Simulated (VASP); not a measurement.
# Cd2SO (I4/mmm) in VASP: relaxation of cell and atoms with PBE

Aim: the relaxation of cell and atoms of Cd2SO with PBE.

All numbers are computed with VASP 6.6.1; they aren't measurements. Logs are shortened: lines on timing, memory, paths and dates and some standing lists are left out, and cuts for length are marked.

## (1) The cell of the first run

It takes space group I4/mmm (No. 139, tetragonal). The conventional cell has a = 4.533 Å, b = 4.533 Å, c = 7.710 Å, α = 90.00°, β = 90.00°, γ = 90.00°. Within 2.4 Å of Cd (site symmetry 4mm) lie 1 S at 1.81 Å and 1 O at 2.04 Å. Within 2.4 Å of S (site symmetry 4/mmm) lie 2 Cd at 1.81 Å. Within 2.7 Å of O (site symmetry 4/mmm) lie 2 Cd at 2.04 Å.

The cell was generated, and may not be a known phase.

## (2) Relaxation of cell and atoms, PBE

The input, INCAR:

```
  PREC = Accurate
  ENCUT = 700
  EDIFF = 1E-7
  ISMEAR = 0
  SIGMA = 0.1
  LREAL = F
  LASPH = T
  NELM = 120
  ALGO = Normal
  ISIF = 3
  LWAVE = F
  LCHARG = F
  GGA = PE
  IBRION = 2
  NSW = 90
  EDIFFG = -0.04
  GGA_COMPAT = F
  NELMIN = 4
```

The input, KPOINTS:

```
regular mesh
0
Gamma
  6 6 6
```

The input, POSCAR:

```
Cd2SO
1.0
   -2.2667149800      2.2667149800      3.8551951300
    2.2667149800     -2.2667149800      3.8551951300
    2.2667149800      2.2667149800     -3.8551951300
Cd S O
2 1 1
Direct
    0.7349694500      0.7349694500      0.0000000000
    0.2650305500      0.2650305500      0.0000000000
    0.5000000000      0.5000000000      0.0000000000
    0.0000000000      0.0000000000      0.0000000000
```

Potentials or basis: VASP PAW PBE potentials, release 64 (Cd_sv_GW, S, O).

Command:

```
$ cat potpaw_PBE.64/Cd_sv_GW/POTCAR potpaw_PBE.64/S/POTCAR potpaw_PBE.64/O/POTCAR > POTCAR
$ mpirun -np 1 vasp_std > vasp.out
```

OUTCAR:

```text
PREC = Accurate
   ENCUT = 700
   EDIFF = 1E-7
   ISMEAR = 0
   LREAL = F
   LASPH = T
   NELM = 120
   ISIF = 3
   GGA = PE
   IBRION = 2
   NSW = 90
   EDIFFG = -0.04
   NELMIN = 4

 ion  position               nearest neighbor table
   1  0.735  0.735  0.000-   3 1.81   4 2.04
   2  0.265  0.265  0.000-   3 1.81   4 2.04
   3  0.500  0.500  0.000-   1 1.81   2 1.81
   4  0.000  0.000  0.000-   1 2.04   2 2.04

  LATTYP: Found a body centered tetragonal cell.
 ALAT       =     4.5334299600
 C/A-ratio  =     1.7007851291

  Lattice vectors:

 A1 = (  -2.2667149800,   2.2667149800,   3.8551951300)
 A2 = (   2.2667149800,  -2.2667149800,   3.8551951300)
 A3 = (   2.2667149800,   2.2667149800,  -3.8551951300)

Analysis of symmetry for initial positions (statically):
=====================================================================
 Subroutine PRICEL returns:
 Original cell was already a primitive cell.

 Routine SETGRP: Setting up the symmetry group for a
 body centered tetragonal supercell.

 Subroutine GETGRP returns: Found 16 space group operations
 (whereof 16 operations were pure point group operations)
 out of a pool of 16 trial point group operations.

The static configuration has the point symmetry D_4h.

Analysis of symmetry for dynamics (positions and initial velocities):
=====================================================================
 Subroutine PRICEL returns:
 Original cell was already a primitive cell.

 Routine SETGRP: Setting up the symmetry group for a
 body centered tetragonal supercell.

 Subroutine GETGRP returns: Found 16 space group operations
 (whereof 16 operations were pure point group operations)
 out of a pool of 16 trial point group operations.

The dynamic configuration has the point symmetry D_4h.

 Subroutine INISYM returns: Found 16 space group operations
 (whereof 16 operations are pure point group operations),
 and found     1 'primitive' translations

----------------------------------------------------------------------------------------

                                     Primitive cell

  volume of cell :      79.2319

  direct lattice vectors                    reciprocal lattice vectors
    -2.266714980  2.266714980  3.855195130     0.000000000  0.220583534  0.129695121
     2.266714980 -2.266714980  3.855195130     0.220583534  0.000000000  0.129695121
     2.266714980  2.266714980 -3.855195130     0.220583534  0.220583534  0.000000000

  length of vectors
     5.013833173  5.013833173  5.013833173     0.255886537  0.255886537  0.311952225

  position of ions in fractional coordinates (direct lattice)
     0.734969450  0.734969450  0.000000000
     0.265030550  0.265030550  0.000000000
     0.500000000  0.500000000  0.000000000
     0.000000000  0.000000000  0.000000000

  ion indices of the primitive-cell ions
   primitive index   ion index
                 1           1
                 2           2
                 3           3
                 4           4

----------------------------------------------------------------------------------------

 KPOINTS: regular mesh

Automatic generation of k-mesh.
 Grid dimensions read from file:
 generate k-points for:    6    6    6

 Generating k-lattice:

  Cartesian coordinates                     Fractional coordinates (reciprocal lattice)
     0.000000000  0.036763922  0.021615854     0.166666667  0.000000000  0.000000000
     0.036763922  0.000000000  0.021615854     0.000000000  0.166666667  0.000000000
     0.036763922  0.036763922  0.000000000     0.000000000  0.000000000  0.166666667

  Length of vectors
     0.042647756  0.042647756  0.051992037

  Shift w.r.t. Gamma in fractional coordinates (k-lattice)
     0.000000000  0.000000000  0.000000000

 Subroutine IBZKPT returns following result:
 ===========================================

 Found     30 irreducible k-points:

 Following reciprocal coordinates:
            Coordinates               Weight
  0.000000  0.000000  0.000000      1.000000
  0.166667  0.000000 -0.000000      8.000000
  0.333333  0.000000 -0.000000      8.000000
  0.500000  0.000000  0.000000      4.000000
  0.166667  0.166667 -0.000000      8.000000
  0.333333  0.166667  0.000000     16.000000
[... 16 lines left out ...]
 -0.333333 -0.333333  0.166667      8.000000
 -0.166667 -0.333333  0.166667      8.000000
 [... further k-points ...]
   k-points           NKPTS =     30   k-points in BZ     NKDIM =     30   number of bands    NBANDS=     31
   number of dos      NEDOS =    301   number of ions     NIONS =      4
   total plane-waves  NPLWV = 110592
   dimension x,y,z NGX =    48 NGY =   48 NGZ =   48
   dimension x,y,z NGXF=    96 NGYF=   96 NGZF=   96
   ions per type =               2   1   1
   NGX,Y,Z   is equivalent  to a cutoff of  15.92, 15.92, 15.92 a.u.
   NGXF,Y,Z  is equivalent  to a cutoff of  31.83, 31.83, 31.83 a.u.
 SYSTEM =  unknown system
   PREC   = accura    normal or accurate (medium, high low for compatibility)
   ISTART =      0    job   : 0-new  1-cont  2-samecut
   ICHARG =      2    charge: 1-file 2-atom 10-const
   ISPIN  =      1    spin polarized calculation?
   LNONCOLLINEAR =      F non collinear calculations
   LSORBIT =      F    spin-orbit coupling
   LASPH  =      T    aspherical Exc in radial PAW
   ENCUT  =  700.0 eV  51.45 Ry    7.17 a.u.  10.82 10.82 10.82*2*pi/ulx,y,z
   NELM   =    120;   NELMIN=  4; NELMDL= -5     # of ELM steps
   EDIFF  = 0.1E-06   stopping-criterion for ELM
   LREAL  =      F    real-space projection
   EDIFFG = -.4E-01   stopping-criterion for IOM
   NSW    =     90    number of steps for IOM
   IBRION =      2    ionic relax: 0-MD 1-quasi-New 2-CG
   NFREE  =      1    steps in history (QN), initial steepest desc. (CG)
   ISIF   =      3    stress and relaxation
   ISYM   =      2    0-nonsym 1-usesym 2-fastsym
   POTIM  = 0.5000    time-step for ionic-motion
   TEBEG  =    0.0;   TEEND  =   0.0 temperature during run
   PSTRESS=    0.0 pullay stress
   NELECT =      52.0000    total number of electrons
   NUPDOWN=      -1.0000    fix difference up-down
   EMIN   =  10.00;   EMAX   =-10.00  energy-range for DOS
   EFERMI =   0.00;   METHOD = LEGACY
   ISMEAR =     0;   SIGMA  =   0.10  broadening in eV -4-tet -1-fermi 0-gaus
   EFERMI_NEDOS =   21; number of points for ismear=-14 and -15
   IALGO  =     38    algorithm
   IMIX   =      4    mixing-type and parameters
     AMIX     =   0.40;   BMIX     =  1.00
     AMIX_MAG =   1.60;   BMIX_MAG =  1.00
  volume/ion in A,a.u.               =      19.81       133.67
  Fermi-wavevector in a.u.,A,eV,Ry     =   1.422687  2.688488 27.538694  2.024037
  Thomas-Fermi vector in A             =   2.543364
   LORBIT       =      0    0 simple, 1 ext, 2 COOP (PROOUT), +10 PAW based schemes
   GGA     = PE    functional components
   LHFCALC =     F    Hartree Fock is set to
   AEXX    =    0.0000 exact exchange contribution
   IVDW    =     0    specifies the selected vdW correction
   LEPSILON=     F    determine dielectric tensor
   LRPA    =     F    only Hartree local field effects (RPA)
 conjugate gradient relaxation of ions
 non-spin polarized calculation
 Gauss-broadening in eV      SIGMA  =   0.10
  energy-cutoff  :      700.00
  volume of cell :       79.23
 maximum number of plane-waves:      3361
 NGX is ok and might be reduce to    48

--------------------------------------- Ionic step        1  -------------------------------------------

 number of electron      51.9999996 magnetization

 Free energy of the ion-electron system (eV)
  ---------------------------------------------------
  ext. energy  EPLUGINS =         0.00000000
  ---------------------------------------------------
  free energy    TOTEN  =        -3.92756334 eV

  energy without entropy =       -3.92224388  energy(sigma->0) =       -3.92490361

------------------------ aborting loop because EDIFF is reached ----------------------------------------

  FORCE on cell =-STRESS in cart. coord.  units (eV):
  Direction    XX          YY          ZZ          XY          YZ          ZX
  --------------------------------------------------------------------------------------
  -------------------------------------------------------------------------------------
  Total        4.6139741      4.6139741     55.8821100      0.0000000      0.0000000      0.0000000
  in kB       93.3008394     93.3008394   1130.0123568      0.0000000      0.0000000      0.0000000
  external PRESSURE =     438.8713452 kB  Pullay stress =       0.0000000 kB
[... 23 lines left out ...]
  energy  without entropy=       -3.9222438827  energy(sigma->0) =       -3.92490361

--------------------------------------- Ionic step        2  -------------------------------------------

 number of electron      51.9999989 magnetization

 E-fermi :  -0.3510     XC(G=0):  -7.3141

 val. band max:       -0.3531464091   @ k =  -0.1667  -0.3333   0.1667
 cond. band min:      -0.3504447644   @ k =  -0.3333   0.5000   0.3333
 fundamental gap:      0.0027016447
 Fermi energy:        -0.3510133477

 k-point     1 :       0.0000    0.0000    0.0000
  band No.  band energies     occupation
      1    -102.5060      2.00000
      2    -102.5040      2.00000
      3     -63.6204      2.00000
      4     -63.6204      2.00000
      5     -63.6155      2.00000
      6     -63.6155      2.00000
[... 805 lines left out ...]
     30       4.3368      0.00000
     31       5.6120      0.00000

 [... further k-points ...]

------------------------ aborting loop because EDIFF is reached ----------------------------------------

  FORCE on cell =-STRESS in cart. coord.  units (eV):
  Direction    XX          YY          ZZ          XY          YZ          ZX
  --------------------------------------------------------------------------------------
  -------------------------------------------------------------------------------------
  Total       -4.3193982     -4.3193982    -28.1734470      0.0000000      0.0000000      0.0000000
  in kB      -46.8216449    -46.8216449   -305.3960464      0.0000000      0.0000000      0.0000000
  external PRESSURE =    -133.0131121 kB  Pullay stress =       0.0000000 kB
[... 57 lines left out ...]
  FREE ENERGIE OF THE ION-ELECTRON SYSTEM (eV)
  ---------------------------------------------------
  free  energy   TOTEN  =        -8.7667163382 eV

  energy  without entropy=       -8.7334974352  energy(sigma->0) =       -8.75010689

[... ionic steps 4 to 25 ...]

--------------------------------------- Ionic step       26  -------------------------------------------

 number of electron      51.9999989 magnetization

------------------------ aborting loop because EDIFF is reached ----------------------------------------

  FORCE on cell =-STRESS in cart. coord.  units (eV):
  Direction    XX          YY          ZZ          XY          YZ          ZX
  --------------------------------------------------------------------------------------
  -------------------------------------------------------------------------------------
  Total        0.0420768      0.0420768      0.6187464      0.0000000      0.0000000      0.0000000
  in kB        0.5466330      0.5466330      8.0383292      0.0000000      0.0000000      0.0000000
  external PRESSURE =       3.0438651 kB  Pullay stress =       0.0000000 kB
[... 61 lines left out ...]
  energy  without entropy=      -10.5898768127  energy(sigma->0) =      -10.59148598

--------------------------------------- Ionic step       28  -------------------------------------------

 number of electron      51.9999990 magnetization

 Free energy of the ion-electron system (eV)
  ---------------------------------------------------
  ext. energy  EPLUGINS =         0.00000000
  ---------------------------------------------------
  free energy    TOTEN  =       -10.59337413 eV

  energy without entropy =      -10.59020392  energy(sigma->0) =      -10.59178902

 E-fermi :   0.4869     XC(G=0):  -7.6705

 val. band max:        0.4422969924   @ k =   0.5000   0.5000   0.0000
 cond. band min:       0.5273131341   @ k =  -0.1667   0.1667   0.0000
 fundamental gap:      0.0850161417
 Fermi energy:         0.4869053401

 k-point     1 :       0.0000    0.0000    0.0000
  band No.  band energies     occupation
      1    -101.8487      2.00000
      2    -101.8486      2.00000
      3     -62.9334      2.00000
      4     -62.9334      2.00000
      5     -62.9327      2.00000
      6     -62.9327      2.00000
[... 805 lines left out ...]
     30       5.1638      0.00000
     31       6.8853      0.00000

 [... further k-points ...]

------------------------ aborting loop because EDIFF is reached ----------------------------------------

  FORCE on cell =-STRESS in cart. coord.  units (eV):
  Direction    XX          YY          ZZ          XY          YZ          ZX
  --------------------------------------------------------------------------------------
  -------------------------------------------------------------------------------------
  Total        0.0317683      0.0317683      0.0533508      0.0000000      0.0000000     -0.0000000
  in kB        0.4121034      0.4121034      0.6920741      0.0000000      0.0000000     -0.0000000
  external PRESSURE =       0.5054270 kB  Pullay stress =       0.0000000 kB
[... 19 lines left out ...]
  FREE ENERGIE OF THE ION-ELECTRON SYSTEM (eV)
  ---------------------------------------------------
  free  energy   TOTEN  =       -10.5933741253 eV

  energy  without entropy=      -10.5902039235  energy(sigma->0) =      -10.59178902

 reached required accuracy - stopping structural energy minimisation
```

Wall time 82 min (1 thread of Intel Xeon Platinum 8259CL at 2.50GHz (Skylake/Cascade Lake), shared host); peak memory 0.44 GiB.

Results:

```yaml
Free_energy: -10.5934 eV
Relaxed_volume: 30.88 Å³/atom
Relaxed_cell: a = 5.693 Å, b = 5.693 Å, c = 5.693 Å, α = 123.22°, β = 123.22°, γ = 84.51°
Space_group_after_relaxing_to_0.1_Å: I4/mmm (No. 139)
Energy_gained_by_relaxing: 1666.5 meV/atom
Ionic_steps: 28
Pressure_after_relaxing: 0.1 GPa
Largest_force_after_relaxing: 0.016 eV/Å
Band_gap_on_the_k_mesh: zero (bands 26 and 27 overlap by 0.43 eV)
```

Forces on the atoms (eV/Å):
```
Cd   0.000  0.000 -0.016
Cd   0.000  0.000  0.016
S    0.000  0.000  0.000
O    0.000  0.000  0.000
```

The path:
| step | energy change (eV) | largest force (eV/Å) | pressure (GPa) | volume (Å³) |
| --- | --- | --- | --- | --- |
| 1 | 0.0000 | 18.3016 | 43.89 | 79.23 |
| 2 | -1.3571 | 0.8822 | -13.30 | 147.80 |
| 3 | -4.8392 | 3.1236 | -0.12 | 105.25 |
| 4 | -4.9859 | 3.2070 | 0.26 | 103.38 |
| 5 | -5.7730 | 3.7522 | 6.62 | 91.09 |
| 6 | -5.7207 | 3.1268 | 14.42 | 85.10 |
| 7 | -5.7967 | 3.7894 | 8.37 | 89.41 |
| 8 | -5.8103 | 3.7081 | 9.45 | 88.44 |
| 9 | -5.6538 | 0.9117 | -6.01 | 105.10 |
| 10 | -6.2036 | 0.5492 | 0.05 | 95.00 |
| 11 | -6.2058 | 0.6717 | 0.47 | 94.57 |
| 12 | -6.2060 | 0.7328 | 0.68 | 94.36 |
| 13 | -6.3552 | 0.3872 | 1.49 | 96.04 |
| 14 | -6.4166 | 0.9974 | 5.20 | 99.48 |
| 15 | -6.4577 | 0.2001 | 3.15 | 97.98 |
| 16 | -6.4605 | 0.3501 | 3.55 | 98.32 |
| 17 | -6.5457 | 0.7253 | 1.65 | 104.32 |
| 18 | -6.5794 | 1.0862 | 0.00 | 111.13 |
| 19 | -6.6534 | 0.1763 | 0.49 | 116.69 |
| 20 | -6.6576 | 0.1745 | 0.76 | 118.52 |
| 21 | -6.6577 | 0.1348 | 0.73 | 118.32 |
| 22 | -6.6617 | 0.1584 | -0.27 | 121.92 |
| 23 | -6.6624 | 0.1543 | -0.01 | 120.94 |
| 24 | -6.6645 | 0.0307 | -0.04 | 121.88 |
| 25 | -6.6651 | 0.0979 | -0.06 | 122.87 |
| 26 | -6.6651 | 0.0096 | 0.30 | 123.33 |
| 27 | -6.6655 | 0.0566 | 0.11 | 123.09 |
| 28 | -6.6658 | 0.0159 | 0.05 | 123.51 |

Final structure:
```yaml
crystal:
  lattice:
    - [-2.70694, 2.70694, 4.21386]
    - [2.70694, -2.70694, 4.21386]
    - [2.70694, 2.70694, -4.21386]
  atoms:
    - { symbol: Cd, position: [0.77149, 0.77149, 0.00000] }
    - { symbol: Cd, position: [0.22851, 0.22851, 0.00000] }
    - { symbol: S, position: [0.50000, 0.50000, 0.00000] }
    - { symbol: O, position: [0.00000, 0.00000, 0.00000] }
```

Caveat: the volume moved by over 15 % at a fixed basis, so the end points are rough; semilocal functionals underestimate gaps, and a narrow one can read as zero.

The gap in the log of VASP goes by the Fermi energy; the results here count the filled bands.